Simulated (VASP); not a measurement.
**AlCo (rocksalt type): relaxation of cell and atoms with PBE**

The system is AlCo (rocksalt type).

```
Co Al
1.0
     0.00000    2.39598    2.39598
     2.39598    0.00000    2.39598
     2.39598    2.39598    0.00000
Co Al
1 1
Direct
  0.00000 0.00000 0.00000
  0.50000 0.50000 0.50000
```

```json
{"Program": "VASP 6.6.1", "Task": "relaxation of cell and atoms", "Functional": "PBE", "Potentials or basis": "VASP PAW PBE potentials, release 64 (Co, Al)", "Cutoff": "600 eV", "k mesh": "14 × 14 × 14", "Occupations": "fermi-dirac, width 0.1 eV", "Spin": "no spin polarisation", "Target pressure": "0.03 GPa", "Dipole correction": "no", "Further INCAR settings": "ALGO = Normal; EDIFF = 1e-06; IBRION = 2; EDIFFG = -0.005; NSW = 60; ISIF = 3"}
```

The relaxed volume is 13.75 Å³/atom and the relaxed cell is a = 3.388 Å, b = 3.388 Å, c = 3.388 Å, α = 60.00°, β = 60.00°, γ = 60.00°. The space group after relaxing (to 0.1 Å) is Fm-3m (No. 225). The energy change on relaxing (the run minimises the enthalpy) is -0.0 meV/atom and the ionic steps are 4. The pressure after relaxing is 0.0 GPa. The band gap on the k mesh is zero (bands 6 and 7 overlap by 0.19 eV).

Final structure:
```
Co Al
1.0
     0.00000    2.39573    2.39573
     2.39573    0.00000    2.39573
     2.39573    2.39573    0.00000
Co Al
1 1
Cartesian
  0.0000 0.0000 0.0000
  2.3957 2.3957 2.3957
```

Levels at points of the mesh, in eV from the Fermi level:
```
           k point  band 4  band 5  band 6  band 7  band 8  band 9
(0.00, 0.00, 0.00)   -1.41   -1.27   -1.27    7.27    7.27    7.27
(0.50, 0.00, 0.00)   -1.91   -0.54   -0.54    0.16    7.22    7.22
(0.50, 0.50, 0.00)   -0.88   -0.34   -0.34    0.67    2.07    2.07
```

Run time: 42 s on 1 thread of AMD EPYC 9R45 96-Core Processor (Zen 5), with other jobs on the host, peak memory 0.16 GiB.

Caveat: the cell is relaxed towards a set pressure, so the run minimises the enthalpy, not the energy; the run has no spin polarisation. Spin polarisation is off, so any magnetic state and its effect on volume and gap are missing.
